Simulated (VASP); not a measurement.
# Sn (Im-3m) in VASP: further runs, part 2 of 2

VASP 6.6.1. The steps go on from the part before.

**3. Electric field gradients, r2SCAN**

The input, POSCAR:

```
Sn
1.0
   -1.9031242745      1.9031242745      1.9031242745
    1.9031242745     -1.9031242745      1.9031242745
    1.9031242745      1.9031242745     -1.9031242745
Sn
1
Direct
    0.0000000000      0.0000000000      0.0000000000
```

The input, INCAR.step1:

```
SYSTEM = Sn
PREC = Accurate
ENCUT = 520
ISMEAR = -1
SIGMA = 0.03
LREAL = .False.
LASPH = .True.
NELM = 60
NBANDS = 13
GGA = PE
ALGO = Normal
EDIFF = 1E-4
LWAVE = .True.
LCHARG = .False.
```

The input, INCAR.step2:

```
SYSTEM = Sn
PREC = Accurate
ENCUT = 520
EDIFF = 1E-8
ISMEAR = -1
SIGMA = 0.03
LREAL = .False.
LASPH = .True.
NELM = 60
ALGO = Normal
ISIF = 2
LWAVE = .False.
LCHARG = .False.
METAGGA = R2SCAN
LMIXTAU = .True.
LEFG = .True.
NBANDS = 13
ISTART = 1
```

The input, KPOINTS:

```
Automatic mesh
0
Gamma
  15 15 15
  0 0 0
```

Potentials or basis: VASP PAW PBE potentials, release 64 (Sn_d).

Command:

```
$ cat potpaw_PBE.64/Sn_d/POTCAR > POTCAR
$ cp INCAR.step1 INCAR
$ mpirun -np 1 vasp_std > vasp.out
$ cp INCAR.step2 INCAR
$ mpirun -np 1 vasp_std > vasp.out
```

OUTCAR:

```text
SYSTEM = Sn
   PREC = Accurate
   ENCUT = 520
   EDIFF = 1E-8
   ISMEAR = -1
   LREAL = .False.
   LASPH = .True.
   NELM = 60
   ISIF = 2
   METAGGA = R2SCAN
   ISTART = 1

 ion  position               nearest neighbor table
   1  0.000  0.000  0.000-

  LATTYP: Found a body centered cubic cell.
 ALAT       =     3.8062485490

  Lattice vectors:

 A1 = (  -1.9031242745,   1.9031242745,   1.9031242745)
 A2 = (   1.9031242745,  -1.9031242745,   1.9031242745)
 A3 = (   1.9031242745,   1.9031242745,  -1.9031242745)

Analysis of symmetry for initial positions (statically):
=====================================================================
 Subroutine PRICEL returns:
 Original cell was already a primitive cell.

 Routine SETGRP: Setting up the symmetry group for a
 body centered cubic supercell.

 Subroutine GETGRP returns: Found 48 space group operations
 (whereof 48 operations were pure point group operations)
 out of a pool of 48 trial point group operations.

The static configuration has the point symmetry O_h .

Analysis of symmetry for dynamics (positions and initial velocities):
=====================================================================
 Subroutine PRICEL returns:
 Original cell was already a primitive cell.

 Routine SETGRP: Setting up the symmetry group for a
 body centered cubic supercell.

 Subroutine GETGRP returns: Found 48 space group operations
 (whereof 48 operations were pure point group operations)
 out of a pool of 48 trial point group operations.

The dynamic configuration has the point symmetry O_h .

 Subroutine INISYM returns: Found 48 space group operations
 (whereof 48 operations are pure point group operations),
[... 163 lines left out ...]
     13      20.9717      0.00000
[... 354 lines left out ...]
  band No.  band energies     occupation
      1     -14.4247      2.00000
      2     -14.3518      2.00000
      3     -14.2812      2.00000
      4     -14.2666      2.00000
      5     -14.2056      2.00000
      6       1.7498      2.00000
      7       3.9976      2.00000
      8       7.9639      0.14431
      9      12.3430      0.00000
     10      17.9788      0.00000
     11      21.1774      0.00000
     12      22.3826      0.00000
     13      22.5298      0.00000

 [... further k-points ...]

------------------------ aborting loop because EDIFF is reached ----------------------------------------

  FORCE on cell =-STRESS in cart. coord.  units (eV):
  Direction    XX          YY          ZZ          XY          YZ          ZX
  --------------------------------------------------------------------------------------
  -------------------------------------------------------------------------------------
  Total       -0.2259135     -0.2259135     -0.2259135      0.0000000     -0.0000000     -0.0000000
  in kB      -13.1277840    -13.1277840    -13.1277840      0.0000000     -0.0000000     -0.0000000
  external PRESSURE =     -13.1277840 kB  Pullay stress =       0.0000000 kB

 VOLUME and BASIS-vectors are now :
 -----------------------------------------------------------------------------
  energy-cutoff  :      520.00
  volume of cell :       27.57
      direct lattice vectors                 reciprocal lattice vectors
    -1.903124275  1.903124275  1.903124275     0.000000000  0.262725880  0.262725880
     1.903124275 -1.903124275  1.903124275     0.262725880  0.000000000  0.262725880
     1.903124275  1.903124275 -1.903124275     0.262725880  0.262725880  0.000000000

 POSITION                                       TOTAL-FORCE (eV/Angst)
 -----------------------------------------------------------------------------------
      0.00000      0.00000      0.00000         0.000000      0.000000      0.000000
 -----------------------------------------------------------------------------------
    total drift:                                0.000000      0.000000      0.000000

  FREE ENERGIE OF THE ION-ELECTRON SYSTEM (eV)
  ---------------------------------------------------
  free  energy   TOTEN  =       -24.4970107909 eV

  energy  without entropy=      -24.4945008935  energy(sigma->0) =      -24.49575584

 Electric field gradients (V/A^2)
---------------------------------------------------------------------
 ion       V_xx      V_yy      V_zz      V_xy      V_xz      V_yz
---------------------------------------------------------------------
   1      -0.000    -0.000    -0.000    -0.001    -0.001    -0.001
---------------------------------------------------------------------

 Electric field gradients after diagonalization (V/A^2)
 (convention: |V_zz| > |V_xx| > |V_yy|)
----------------------------------------------------------------------
 ion       V_xx      V_yy      V_zz     asymmetry (V_yy - V_xx)/ V_zz
----------------------------------------------------------------------
   1       0.001     0.001    -0.002       0.000
----------------------------------------------------------------------

           NMR quadrupolar parameters

 Cq : quadrupolar parameter    Cq=e*Q*V_zz/h
 eta: asymmetry parameters     (V_yy - V_xx)/ V_zz
 Q  : nuclear electric quadrupole moment in mb (millibarn)
----------------------------------------------------------------------
 ion       Cq(MHz)       eta       Q (mb)
----------------------------------------------------------------------
   1      -0.000       0.000       1.000
----------------------------------------------------------------------
```

OSZICAR.step1:

```text
N       E                     dE             d eps       ncg     rms          rms(c)
DAV:   1     0.810783062499E+02    0.81078E+02   -0.72271E+03  3199   0.157E+03
DAV:   2     0.191282743827E+01   -0.79165E+02   -0.76644E+02  3330   0.339E+02
DAV:   3    -0.366616124637E+01   -0.55790E+01   -0.55570E+01  3736   0.731E+01
DAV:   4    -0.378045706215E+01   -0.11430E+00   -0.11427E+00  3694   0.112E+01
DAV:   5    -0.378428775949E+01   -0.38307E-02   -0.38306E-02  4067   0.200E+00    0.129E+00
DAV:   6    -0.377477698494E+01    0.95108E-02   -0.10608E-02  3933   0.174E+00    0.716E-01
DAV:   7    -0.377178152325E+01    0.29955E-02   -0.68717E-03  3915   0.135E+00    0.979E-02
DAV:   8    -0.377166540793E+01    0.11612E-03   -0.69136E-04  3850   0.433E-01    0.230E-02
DAV:   9    -0.377166516637E+01    0.24156E-06   -0.94599E-06  2135   0.420E-02
   1 F= -.37716652E+01 E0= -.37702705E+01  d E =-.278923E-02
```

Run time: 4.8 min. Hardware: 1 thread of AMD EPYC 7R43 (Zen 3), shared host; peak memory 0.15 GiB.

Results:

```yaml
Free_energy: -24.4970 eV
Pressure: -1.3 GPa
Band_gap_on_the_k_mesh: zero (bands 7 and 8 overlap by 10.86 eV)
Largest_electric_field_gradient_by_atom: zero within the noise of the run
```

Caveat: the PAW data sets were made with another functional, which shifts forces and pressure a little; spin-orbit coupling is left out, which moves the levels of the heavy elements.

**4. Electric field gradients, PBE, non-collinear spin, zero start, spin-orbit coupling**

The input, INCAR:

```
PREC = Accurate
ENCUT = 520
EDIFF = 1E-8
ISMEAR = -1
SIGMA = 0.03
LREAL = F
LASPH = T
NELM = 150
ALGO = Normal
ISIF = 2
LWAVE = F
LCHARG = F
MAGMOM = 0 0 0
LORBIT = 11
LSORBIT = T
GGA_COMPAT = F
LORBMOM = T
GGA = PE
LEFG = T
NBANDS = 25
```

The input, KPOINTS:

```
regular mesh
0
Gamma
  15 15 15
```

POSCAR is that of step 3.

Potentials or basis: VASP PAW PBE potentials, release 64 (Sn_d).

Command:

```
$ cat potpaw_PBE.64/Sn_d/POTCAR > POTCAR
$ mpirun -np 1 vasp_ncl > vasp.out
```

OUTCAR:

```text
PREC = Accurate
   ENCUT = 520
   EDIFF = 1E-8
   ISMEAR = -1
   LREAL = F
   LASPH = T
   NELM = 150
   ISIF = 2
   LORBIT = 11
   LSORBIT = T
   GGA = PE

 ion  position               nearest neighbor table
   1  0.000  0.000  0.000-

  LATTYP: Found a body centered cubic cell.
 ALAT       =     3.8062485490

  Lattice vectors:

 A1 = (  -1.9031242745,   1.9031242745,   1.9031242745)
 A2 = (   1.9031242745,  -1.9031242745,   1.9031242745)
 A3 = (   1.9031242745,   1.9031242745,  -1.9031242745)

Analysis of symmetry for initial positions (statically):
=====================================================================
 Subroutine PRICEL returns:
 Original cell was already a primitive cell.

[... 943 lines left out ...]
 ----------------------------------------
            0.000   0.000   0.000

 Spin-Orbit-Coupling matrix elements

 Ion:    1  E_soc:     -0.1090021
 l=   1
     0.0000000    -0.0120260    -0.0120260
    -0.0120260     0.0000000    -0.0120260
    -0.0120260    -0.0120260     0.0000000
 l=   2
     0.0000000    -0.0012221     0.0000000    -0.0012221    -0.0049189
    -0.0012221     0.0000000    -0.0036892    -0.0012221    -0.0012297
     0.0000000    -0.0036892     0.0000000    -0.0036892     0.0000000
    -0.0012221    -0.0012221    -0.0036892     0.0000000    -0.0012297
    -0.0049189    -0.0012297     0.0000000    -0.0012297     0.0000000
 l=   3
     0.0000000     0.0000000     0.0000000     0.0000000     0.0000000     0.0000000     0.0000000
     0.0000000     0.0000000     0.0000000     0.0000000     0.0000000     0.0000000     0.0000000
     0.0000000     0.0000000     0.0000000     0.0000000     0.0000000     0.0000000     0.0000000
     0.0000000     0.0000000     0.0000000     0.0000000     0.0000000     0.0000000     0.0000000
     0.0000000     0.0000000     0.0000000     0.0000000     0.0000000     0.0000000     0.0000000
     0.0000000     0.0000000     0.0000000     0.0000000     0.0000000     0.0000000     0.0000000
     0.0000000     0.0000000     0.0000000     0.0000000     0.0000000     0.0000000     0.0000000

 total charge

# of ion       s       p       d       tot
------------------------------------------
    1        1.290   0.883   9.970  12.142

 magnetization (x)

# of ion       s       p       d       tot
------------------------------------------
    1       -0.000   0.000   0.000  -0.000

 magnetization (y)

# of ion       s       p       d       tot
------------------------------------------
    1       -0.000  -0.000   0.000  -0.000

 magnetization (z)

# of ion       s       p       d       tot
------------------------------------------
    1        0.000  -0.000  -0.000  -0.000
```

OSZICAR:

```text
N       E                     dE             d eps       ncg     rms          rms(c)
DAV:   1     0.114070109420E+03    0.11407E+03   -0.67793E+03  6303   0.174E+03
DAV:   2     0.923465395845E+01   -0.10484E+03   -0.10128E+03  6192   0.412E+02
DAV:   3    -0.341840726705E+01   -0.12653E+02   -0.12544E+02  6974   0.122E+02
DAV:   4    -0.382314955195E+01   -0.40474E+00   -0.40417E+00  7111   0.234E+01
DAV:   5    -0.383804588306E+01   -0.14896E-01   -0.14895E-01  8758   0.424E+00    0.138E+00
DAV:   6    -0.382886849117E+01    0.91774E-02   -0.11550E-02  8035   0.187E+00    0.774E-01
DAV:   7    -0.382608588915E+01    0.27826E-02   -0.42678E-03  8249   0.107E+00    0.485E-01
DAV:   8    -0.382591598751E+01    0.16990E-03   -0.34494E-04  9054   0.202E-01    0.613E-02
DAV:   9    -0.382587164726E+01    0.44340E-04   -0.14183E-04  7626   0.219E-01    0.139E-02
DAV:  10    -0.382587424981E+01   -0.26025E-05   -0.32344E-06  7139   0.214E-02    0.475E-03
DAV:  11    -0.382587390201E+01    0.34781E-06   -0.14313E-07  7653   0.482E-03    0.619E-04
DAV:  12    -0.382587387866E+01    0.23352E-07   -0.54078E-09  5526   0.784E-04    0.204E-04
DAV:  13    -0.382587385721E+01    0.21444E-07   -0.12785E-09  4056   0.419E-04    0.214E-05
DAV:  14    -0.382587384945E+01    0.77578E-08   -0.28763E-10  3693   0.213E-04
   1 F= -.38258738E+01 E0= -.38246715E+01  d E =-.240476E-02  mag=    -0.0000     0.0000    -0.0000
```

It took 4.7 min on 1 thread of AMD EPYC 7R43 (Zen 3), shared host; peak memory 0.27 GiB.

Results:

```yaml
Free_energy: -3.8259 eV
Pressure: 0.0 GPa
Net_moment: 0.00 μB per cell
Largest_electric_field_gradient_by_atom: zero within the noise of the run
Valence_electrons_inside_the_program's_atomic_spheres: Sn 12.14
```

Moments on the atoms (μB; x, y, z):
```
Sn  0.00 0.00 0.00
```

**5. The runs side by side**

| level | spin | gap on the mesh (eV) | pressure (GPa) |
| --- | --- | --- | --- |
| PBEsol | off | none | -2.8 |
| r2SCAN | off | none | -1.3 |
| PBE | non-collinear, zero start, SOC | - | 0.0 |

Alike in all rows: task electric field gradients; potentials or basis VASP PAW PBE potentials, release 64 (Sn_d); cell as given; k mesh 15 × 15 × 15; cutoff (eV) 520; smearing fermi-dirac 0.03 eV.

The pressure there spans -2.8 GPa (PBEsol) to 0.0 GPa (PBE); a positive pressure means that this level wants a larger cell, a negative one a smaller.

Caveats: the PAW data sets were made with another functional, which shifts forces and pressure a little (at least some runs); spin-orbit coupling is left out, which moves the levels of the heavy elements (at least some runs).

Total energies depend on the potentials used, so only differences within one code and one set of settings carry meaning.
